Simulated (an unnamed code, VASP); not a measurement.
## Two plane-wave programs on NbNiTe3

Contents of INCAR:

```
SYSTEM = NbNiTe3
PREC = Accurate
ENCUT = 600
EDIFF = 1E-7
ISMEAR = 0
SIGMA = 0.1
LREAL = .FALSE.
LASPH = .TRUE.
NELM = 150
ALGO = Normal
ISIF = 3
LWAVE = .FALSE.
LCHARG = .FALSE.
ISPIN = 2
MAGMOM = 0 0.88 0 0 0
LORBIT = 11
LMAXMIX = 4
GGA = PE
IBRION = 2
NSW = 90
EDIFFG = -0.04
```

File KPOINTS:

```
Automatic mesh
0
G
  4 4 4
  0 0 0
```

The input POSCAR:

```
NbNiTe3
1.0
    4.9021363501      0.0000000000      0.0000000000
    0.0000000000      4.9021363501      0.0000000000
    0.0000000000      0.0000000000      4.9021363501
Nb Ni Te
1 1 3
Direct
    0.5000000000      0.5000000000      0.5000000000
    0.0000000000      0.0000000000      0.0000000000
    0.0000000000      0.5000000000      0.5000000000
    0.5000000000      0.0000000000      0.5000000000
    0.5000000000      0.5000000000      0.0000000000
```

Input for the unnamed code:

```yaml
crystal:
  lattice:
    - [4.9021363501, 0.0, 0.0]
    - [0.0, 4.9021363501, 0.0]
    - [0.0, 0.0, 4.9021363501]
  atoms:
    - { symbol: Nb, position: [0.5, 0.5, 0.5] }
    - { symbol: Ni, position: [0.0, 0.0, 0.0], spin: 0.88 }
    - { symbol: Te, position: [0.0, 0.5, 0.5] }
    - { symbol: Te, position: [0.5, 0.0, 0.5] }
    - { symbol: Te, position: [0.5, 0.5, 0.0] }
basis:
  ecutwfc: 420
kpoints:
  mp_grid: { grid: [4, 4, 4] }
hamiltonian:
  xc: pbe
scf:
  occupations: { method: gaussian, width: 0.1 }
  lower_state_search: "off"
output:
  forces: true
  stress: true
  eigenvalues: true
  populations: true
magnetization:
  spin_polarized: true
relax:
  adjacent_minimum: "off"
  f_tol: 0.04
  max_steps: 70
  cell: { stress_tol: 0.4 }
```

Alike in both runs: task relaxation of cell and atoms; functional PBE; k mesh 4 × 4 × 4; occupations gaussian, width 0.1 eV; collinear spin.

|  | VASP | unnamed code |
| --- | --- | --- |
| version | VASP 6.6.1 | unnamed code |
| potentials or method | VASP PAW PBE potentials, release 64 (Nb_sv, Ni, Te), cutoff 600 eV | scalar-relativistic, plane waves, PAW |
| valence electrons in the cell | 41 | 79 |

|  | VASP | unnamed code | unnamed code less VASP |
| --- | --- | --- | --- |
| gap on the k mesh at the Fermi level, each at its own relaxed structure (eV) | none | none | - |
| net moment per atom (μB) | 0.01 | 0.28 | +0.269 |
| size of the moment on the site where the two differ most (μB) | 0.01 | 1.03 | +1.017 |
| relaxed volume (Å³/atom) | 31.26 | 31.27 | +0.015 |
| relaxed length of the cell vector where the two differ most in proportion (Å) | 5.387 | 5.387 | +0.0009 |

The net moments are unlike, so the other rows may belong to different states. Site moments also hang on the region over which each program counts them. A gap of «none» marks a metal or a gap that the smearing closes. VASP's potentials hold 41 valence electrons a cell and the unnamed code's 79, so a difference there can come from the potentials and not from the codes.

Spin-orbit coupling is off throughout. Noted on VASP's run: the volume moved by over 15 %; too few bands were computed for a metal, which touches its energy and stress.

Cost of the runs:

- unnamed code: 69 s of wall time on 1 thread of an Arm Neoverse V2, started by `dft run input.yaml --threads 1 --pin off --max-ram 2560MiB --backend cpu --events-out ev --progress --plain --runs-dir out`.

Each run was timed once on a shared host, so it is rough. The unnamed code's time covers its whole relaxation, of 6 steps. The unnamed code was a development build. These times show the scale of the cost.
